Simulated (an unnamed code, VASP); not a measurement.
## Two plane-wave programs on SiO2

The input POSCAR:

```
SiO2
1.0
    0.0000000000      2.3277923538      2.2641691993
    2.3277923538      0.0000000000      2.2641691993
    2.3277923538      2.3277923538      0.0000000000
Si O
1 2
Direct
    0.0000000000      0.0000000000      0.0000000000
    0.2500000000      0.2500000000      0.2500000000
    0.7500000000      0.7500000000      0.7500000000
```

Contents of INCAR.step1:

```
SYSTEM = SiO2
PREC     = Accurate       ! precision mode
ENCUT    = 520            ! plane-wave cutoff, eV
ISMEAR   = 0              ! smearing method
SIGMA    = 0.01           ! smearing width, eV
LREAL    = .FALSE.        ! projectors in reciprocal space
LASPH    = .TRUE.         ! aspherical terms in the spheres
NELM     = 80             ! most SCF steps
NBANDS   = 15             ! bands
GGA      = PE             ! functional
ALGO     = Normal         ! electronic algorithm
EDIFF    = 1E-4           ! SCF threshold, eV
LWAVE    = .TRUE.         ! write WAVECAR
LCHARG   = .FALSE.        ! write CHGCAR
```

The input INCAR.step2:

```
SYSTEM = SiO2
PREC     = Accurate       ! precision mode
ENCUT    = 520            ! plane-wave cutoff, eV
EDIFF    = 1E-7           ! SCF threshold, eV
ISMEAR   = 0              ! smearing method
SIGMA    = 0.01           ! smearing width, eV
LREAL    = .FALSE.        ! projectors in reciprocal space
LASPH    = .TRUE.         ! aspherical terms in the spheres
NELM     = 80             ! most SCF steps
ALGO     = Normal         ! electronic algorithm
ISIF     = 2              ! what is computed and relaxed
LWAVE    = .FALSE.        ! write WAVECAR
LCHARG   = .FALSE.        ! write CHGCAR
METAGGA  = R2SCAN         ! meta-GGA
LMIXTAU  = .TRUE.       
NBANDS   = 15             ! bands
ISTART   = 1
```

KPOINTS

```
Automatic mesh
0
G
  10 10 10
  0 0 0
```

Input for the unnamed code:

```yaml
crystal:
  lattice:
    - [0.0, 2.3277923538, 2.2641691993]
    - [2.3277923538, 0.0, 2.2641691993]
    - [2.3277923538, 2.3277923538, 0.0]
  atoms:
    - { symbol: Si, position: [0.0, 0.0, 0.0] }
    - { symbol: O, position: [0.25, 0.25, 0.25] }
    - { symbol: O, position: [0.75, 0.75, 0.75] }
kpoints:
  mp_grid: { grid: [10, 10, 10] }
  band_path:
    path:
      - [0.0, 0.0, 0.0]
      - [0.5, 0.0, 0.5]
      - [0.625, 0.25, 0.625]
      - [0.375, 0.375, 0.75]
      - [0.5, 0.5, 0.5]
      - [0.5, 0.25, 0.75]
    npoints: 1
hamiltonian:
  xc: r2scan
scf:
  occupations: { method: fixed }
  n_extra_bands: 4
output:
  forces: true
  stress: true
  eigenvalues: true
```

Change from the starting cell: biaxial_xy strain +2.8%.

Alike in both runs: task single point; functional r2SCAN; k mesh 10 × 10 × 10; no spin polarisation.

|  | VASP | unnamed code |
| --- | --- | --- |
| version | VASP 6.6.1 | unnamed code |
| potentials or method | VASP PAW PBE potentials, release 64 (Si, O) | plane waves, PAW |
| plane-wave cutoff (eV) | 520 | 500 |
| occupations | gaussian, width 0.01 eV | fixed |
| valence electrons in the cell | 16 | 16 |

VASP gave:

* gap on the k mesh at the Fermi level (eV): 1.84
* pressure (GPa): -14.3
* traceless stress, the component that is largest in VASP (GPa): 18.78

What did the unnamed code give for the same quantities?

gap on the k mesh at the Fermi level (eV): 1.86; pressure (GPa): -14.8; traceless stress, the component that is largest in VASP (GPa): 18.80.

VASP's potentials were made for PBE, not for r2SCAN.

Run times:

|  | unnamed code | VASP |
| --- | --- | --- |
| wall time | 1.4 s | not given |
| run on | 4 threads | 1 core |
| processor | not recorded | Intel Xeon Platinum 8488C (Sapphire Rapids) |
| launch command | `dft run input.yaml --threads 4 --pin off --max-ram 3686MiB --backend cpu --events-out ev --progress --plain --runs-dir out` | `mpirun -np 1 vasp_std > vasp.out` |

Each time is that of a single run on a host shared with other jobs, which can slow it. A time includes anything else that the run computed. The unnamed code was a development build. These times show the scale of the cost.
